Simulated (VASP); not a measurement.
# AlCl5 (R32) in VASP: single point with PBE

Aim: the single point of AlCl5 with PBE.

Everything below comes from runs of VASP 6.6.1. Logs are shortened: lines on timing, memory, paths and dates and some standing lists are left out, and cuts for length are marked.

## Step 1: The cell of the first run

The typed cell holds 6 atoms: a = 5.087 Å, b = 5.087 Å, c = 5.087 Å, α = 83.03°, β = 83.03°, γ = 83.03°.

The cell was generated, and may not be a known phase.

## Step 2: Single point, PBE

The input, INCAR:

```
  PREC = Accurate
  ENCUT = 500
  EDIFF = 1E-6
  ISMEAR = 0
  SIGMA = 0.1
  LREAL = F
  LASPH = T
  NELM = 120
  ALGO = Normal
  ISIF = 2
  LWAVE = F
  LCHARG = T
  GGA = PE
  LELF = T
  LVHAR = T
  NBANDS = 28
  GGA_COMPAT = F
```

The input, KPOINTS:

```
regular mesh
0
Gamma
  3 3 3
```

The input, POSCAR:

```
AlCl5
1.0
    3.3716369901      1.9466155229      3.2737764148
   -3.3716369901      1.9466155229      3.2737764148
    0.0000000000     -3.8932310487      3.2737764131
Al Cl
1 5
Direct
    0.5000000000      0.5000000000      0.5000000000
    0.5002242937      0.4997757063      0.0000000000
    0.0000000000      0.5002242937      0.4997757063
    0.4997757063      0.0000000000      0.5002242937
    0.1004020692      0.1004020692      0.1004020692
    0.8995979308      0.8995979308      0.8995979308
```

Potentials or basis: VASP PAW PBE potentials, release 64 (Al, Cl).

Run with:

```sh
$ cat potpaw_PBE.64/Al/POTCAR potpaw_PBE.64/Cl/POTCAR > POTCAR
$ mpirun -np 1 vasp_std > vasp.out
```

OUTCAR:

```text
PREC = Accurate
   ENCUT = 500
   EDIFF = 1E-6
   ISMEAR = 0
   LREAL = F
   LASPH = T
   NELM = 120
   ISIF = 2
   GGA = PE

 ion  position               nearest neighbor table
   1  0.500  0.500  0.500-   4 2.54   3 2.54   4 2.54   3 2.54   2 2.54   2 2.54
   2  0.500  0.500  0.000-   1 2.54   1 2.54
   3  0.000  0.500  0.500-   1 2.54   1 2.54
   4  0.500  0.000  0.500-   1 2.54   1 2.54
   5  0.100  0.100  0.100-   6 1.97
   6  0.900  0.900  0.900-   5 1.97

  LATTYP: Found a trigonal (rhomboedric) cell.
 ALAT       =     5.0867337262
 COS(alpha) =     0.1213142029

  Lattice vectors:

 A1 = (   3.3716369901,   1.9466155229,   3.2737764148)
 A2 = (  -3.3716369901,   1.9466155229,   3.2737764148)
 A3 = (   0.0000000000,  -3.8932310487,   3.2737764131)

Analysis of symmetry for initial positions (statically):
=====================================================================
 Subroutine PRICEL returns:
 Original cell was already a primitive cell.

 Routine SETGRP: Setting up the symmetry group for a
 trigonal (rhombohedral) supercell.

 Subroutine GETGRP returns: Found  6 space group operations
 (whereof  6 operations were pure point group operations)
 out of a pool of 12 trial point group operations.

The static configuration has the point symmetry D_3 .

Analysis of symmetry for dynamics (positions and initial velocities):
=====================================================================
 Subroutine PRICEL returns:
 Original cell was already a primitive cell.

 Routine SETGRP: Setting up the symmetry group for a
 trigonal (rhombohedral) supercell.

 Subroutine GETGRP returns: Found  6 space group operations
 (whereof  6 operations were pure point group operations)
 out of a pool of 12 trial point group operations.

The dynamic configuration has the point symmetry D_3 .

 Subroutine INISYM returns: Found  6 space group operations
 (whereof  6 operations are pure point group operations),
 and found     1 'primitive' translations

----------------------------------------------------------------------------------------

                                     Primitive cell

  volume of cell :     128.9203

  direct lattice vectors                    reciprocal lattice vectors
     3.371636990  1.946615523  3.273776415     0.148295917  0.085618688  0.101819212
    -3.371636990  1.946615523  3.273776415    -0.148295917  0.085618688  0.101819212
     0.000000000 -3.893231049  3.273776413     0.000000000 -0.171237375  0.101819212

  length of vectors
     5.086733726  5.086733726  5.086733726     0.199221963  0.199221963  0.199221963

  position of ions in fractional coordinates (direct lattice)
     0.500000000  0.500000000  0.500000000
     0.500224294  0.499775706  1.000000000
     0.000000000  0.500224294  0.499775706
     0.499775706  0.000000000  0.500224294
     0.100402069  0.100402069  0.100402069
     0.899597931  0.899597931  0.899597931

  ion indices of the primitive-cell ions
   primitive index   ion index
                 1           1
                 2           2
                 3           3
                 4           4
                 5           5
                 6           6

----------------------------------------------------------------------------------------

 KPOINTS: regular mesh

Automatic generation of k-mesh.
 Grid dimensions read from file:
 generate k-points for:    3    3    3

 Generating k-lattice:

  Cartesian coordinates                     Fractional coordinates (reciprocal lattice)
     0.049431972  0.028539563  0.033939737     0.333333333  0.000000000  0.000000000
    -0.049431972  0.028539563  0.033939737     0.000000000  0.333333333  0.000000000
     0.000000000 -0.057079125  0.033939737     0.000000000  0.000000000  0.333333333

  Length of vectors
     0.066407321  0.066407321  0.066407321

  Shift w.r.t. Gamma in fractional coordinates (k-lattice)
     0.000000000  0.000000000  0.000000000

 Subroutine IBZKPT returns following result:
 ===========================================

 Found      6 irreducible k-points:

 Following reciprocal coordinates:
            Coordinates               Weight
  0.000000  0.000000  0.000000      1.000000
  0.333333  0.000000  0.000000      6.000000
  0.333333  0.333333  0.000000      6.000000
 -0.333333  0.333333  0.000000      6.000000
  0.333333  0.333333  0.333333      2.000000
 -0.333333  0.333333  0.333333      6.000000
   k-points           NKPTS =      6   k-points in BZ     NKDIM =      6   number of bands    NBANDS=     28
   number of dos      NEDOS =    301   number of ions     NIONS =      6
   total plane-waves  NPLWV =  64000
   dimension x,y,z NGX =    40 NGY =   40 NGZ =   40
   dimension x,y,z NGXF=    80 NGYF=   80 NGZF=   80
   ions per type =               1   5
   NGX,Y,Z   is equivalent  to a cutoff of  13.07, 13.07, 13.07 a.u.
   NGXF,Y,Z  is equivalent  to a cutoff of  26.15, 26.15, 26.15 a.u.
 SYSTEM =  unknown system
   PREC   = accura    normal or accurate (medium, high low for compatibility)
   ISTART =      0    job   : 0-new  1-cont  2-samecut
   ICHARG =      2    charge: 1-file 2-atom 10-const
   ISPIN  =      1    spin polarized calculation?
   LNONCOLLINEAR =      F non collinear calculations
   LSORBIT =      F    spin-orbit coupling
   LASPH  =      T    aspherical Exc in radial PAW
   ENCUT  =  500.0 eV  36.75 Ry    6.06 a.u.   9.27  9.27  9.27*2*pi/ulx,y,z
   NELM   =    120;   NELMIN=  2; NELMDL= -5     # of ELM steps
   EDIFF  = 0.1E-05   stopping-criterion for ELM
   LREAL  =      F    real-space projection
   EDIFFG = 0.1E-04   stopping-criterion for IOM
   NSW    =      0    number of steps for IOM
   IBRION =     -1    ionic relax: 0-MD 1-quasi-New 2-CG
   NFREE  =      0    steps in history (QN), initial steepest desc. (CG)
   ISIF   =      2    stress and relaxation
   ISYM   =      2    0-nonsym 1-usesym 2-fastsym
   POTIM  = 0.5000    time-step for ionic-motion
   TEBEG  =    0.0;   TEEND  =   0.0 temperature during run
   PSTRESS=    0.0 pullay stress
   NELECT =      38.0000    total number of electrons
   NUPDOWN=      -1.0000    fix difference up-down
   EMIN   =  10.00;   EMAX   =-10.00  energy-range for DOS
   EFERMI =   0.00;   METHOD = LEGACY
   ISMEAR =     0;   SIGMA  =   0.10  broadening in eV -4-tet -1-fermi 0-gaus
   EFERMI_NEDOS =   21; number of points for ismear=-14 and -15
   IALGO  =     38    algorithm
   IMIX   =      4    mixing-type and parameters
     AMIX     =   0.40;   BMIX     =  1.00
     AMIX_MAG =   1.60;   BMIX_MAG =  1.00
  volume/ion in A,a.u.               =      21.49       145.00
  Fermi-wavevector in a.u.,A,eV,Ry     =   1.089504  2.058865 16.150382  1.187020
  Thomas-Fermi vector in A             =   2.225709
   LORBIT       =      0    0 simple, 1 ext, 2 COOP (PROOUT), +10 PAW based schemes
   GGA     = PE    functional components
   LHFCALC =     F    Hartree Fock is set to
   AEXX    =    0.0000 exact exchange contribution
   IVDW    =     0    specifies the selected vdW correction
   LEPSILON=     F    determine dielectric tensor
   LRPA    =     F    only Hartree local field effects (RPA)
 non-spin polarized calculation
 Gauss-broadening in eV      SIGMA  =   0.10
  energy-cutoff  :      500.00
  volume of cell :      128.92
 maximum number of plane-waves:      3280
 NGX is ok and might be reduce to    40

 number of electron      37.9999998 magnetization

 Free energy of the ion-electron system (eV)
  ---------------------------------------------------
  ext. energy  EPLUGINS =         0.00000000
  ---------------------------------------------------
  free energy    TOTEN  =       -15.76481987 eV

  energy without entropy =      -15.75674767  energy(sigma->0) =      -15.76078377

 E-fermi :   2.8303     XC(G=0):  -9.1583

 val. band max:        2.7816398119   @ k =   0.3333   0.3333   0.3333
 cond. band min:       3.0080915604   @ k =   0.3333   0.0000   0.0000
 fundamental gap:      0.2264517485
 Fermi energy:         2.8303318799

 k-point     1 :       0.0000    0.0000    0.0000
  band No.  band energies     occupation
      1     -14.3885      2.00000
      2     -12.3727      2.00000
      3     -11.5414      2.00000
      4     -11.5414      2.00000
      5      -9.9101      2.00000
      6      -2.6900      2.00000
[... 20 lines left out ...]
     27      11.1107      0.00000
     28      11.3692      0.00000

 k-point     2 :       0.3333    0.0000    0.0000
  band No.  band energies     occupation
      1     -14.3227      2.00000
      2     -12.3271      2.00000
      3     -11.7449      2.00000
      4     -11.5360      2.00000
      5      -9.8355      2.00000
      6      -3.1304      2.00000
[... 20 lines left out ...]
     27      11.4544      0.00000
     28      11.6563      0.00000

 k-point     3 :       0.3333    0.3333    0.0000
  band No.  band energies     occupation
      1     -14.2789      2.00000
      2     -12.2677      2.00000
      3     -11.7141      2.00000
      4     -11.6854      2.00000
      5      -9.8191      2.00000
      6      -3.6043      2.00000
[... 20 lines left out ...]
     27      11.4074      0.00000
     28      11.9777      0.00000

 k-point     4 :      -0.3333    0.3333    0.0000
  band No.  band energies     occupation
      1     -14.2811      2.00000
      2     -12.1101      2.00000
      3     -11.9421      2.00000
      4     -11.6204      2.00000
      5      -9.8488      2.00000
      6      -3.4231      2.00000
[... 20 lines left out ...]
     27      12.0066      0.00000
     28      12.4802      0.00000

 k-point     5 :       0.3333    0.3333    0.3333
  band No.  band energies     occupation
      1     -14.2499      2.00000
      2     -12.2803      2.00000
      3     -11.6743      2.00000
      4     -11.6735      2.00000
      5      -9.8529      2.00000
      6      -4.4020      2.00000
[... 20 lines left out ...]
     27      11.3954      0.00000
     28      12.5019      0.00000

 k-point     6 :      -0.3333    0.3333    0.3333
  band No.  band energies     occupation
      1     -14.2555      2.00000
      2     -12.0433      2.00000
      3     -11.8993      2.00000
      4     -11.6762      2.00000
      5      -9.9456      2.00000
      6      -4.2468      2.00000
[... 20 lines left out ...]
     27      12.1215      0.00000
     28      12.6460      0.00000

------------------------ aborting loop because EDIFF is reached ----------------------------------------

  FORCE on cell =-STRESS in cart. coord.  units (eV):
  Direction    XX          YY          ZZ          XY          YZ          ZX
  --------------------------------------------------------------------------------------
  -------------------------------------------------------------------------------------
  Total       -0.1253987     -0.1253987     -0.5842368      0.0000000      0.0000000      0.0000000
  in kB       -1.5584127     -1.5584127     -7.2606951      0.0000000      0.0000000      0.0000000
  external PRESSURE =      -3.4591735 kB  Pullay stress =       0.0000000 kB

 VOLUME and BASIS-vectors are now :
 -----------------------------------------------------------------------------
  energy-cutoff  :      500.00
  volume of cell :      128.92
      direct lattice vectors                 reciprocal lattice vectors
     3.371636990  1.946615523  3.273776415     0.148295917  0.085618688  0.101819212
    -3.371636990  1.946615523  3.273776415    -0.148295917  0.085618688  0.101819212
     0.000000000 -3.893231049  3.273776413     0.000000000 -0.171237375  0.101819212

 POSITION                                       TOTAL-FORCE (eV/Angst)
 -----------------------------------------------------------------------------------
      0.00000     -0.00000      4.91066         0.000000     -0.000000      0.000000
      0.00151      1.94662      3.27378        -0.001565     -0.000000      0.000000
     -1.68657     -0.97200      3.27378         0.000783     -0.001355     -0.000000
      1.68506     -0.97462      3.27378         0.000783      0.001355      0.000000
      0.00000     -0.00000      0.98608         0.000000      0.000000     -0.227496
      0.00000     -0.00000      8.83525         0.000000     -0.000000      0.227496
 -----------------------------------------------------------------------------------
    total drift:                                0.000000      0.000000     -0.000000

  FREE ENERGIE OF THE ION-ELECTRON SYSTEM (eV)
  ---------------------------------------------------
  free  energy   TOTEN  =       -15.7648198669 eV

  energy  without entropy=      -15.7567476741  energy(sigma->0) =      -15.76078377
```

Run time: 24 s. Hardware: 1 thread of Intel Xeon (Emerald Rapids), shared host; peak memory 0.23 GiB.

Results:

```yaml
Free_energy: -15.7648 eV
Pressure: -0.3 GPa
Largest_force: 0.227 eV/Å
Band_gap_on_the_k_mesh: zero (bands 19 and 20 overlap by 1.06 eV)
```

Forces in eV/Å, atoms in the order of the input:
```
Al   0.000  0.000  0.000
Cl  -0.002  0.000  0.000
Cl   0.001 -0.001  0.000
Cl   0.001  0.001  0.000
Cl   0.000  0.000 -0.227
Cl   0.000  0.000  0.227
```

Stress tensor (GPa, compression positive):
```
-0.16  0.00  0.00
 0.00 -0.16  0.00
 0.00  0.00 -0.73
```

Caveat: the k points lie up to 0.42 Å⁻¹ apart, too coarse for converged energies and pressures of a metal.

The gap in the log of VASP goes by the Fermi energy; the results here count the filled bands.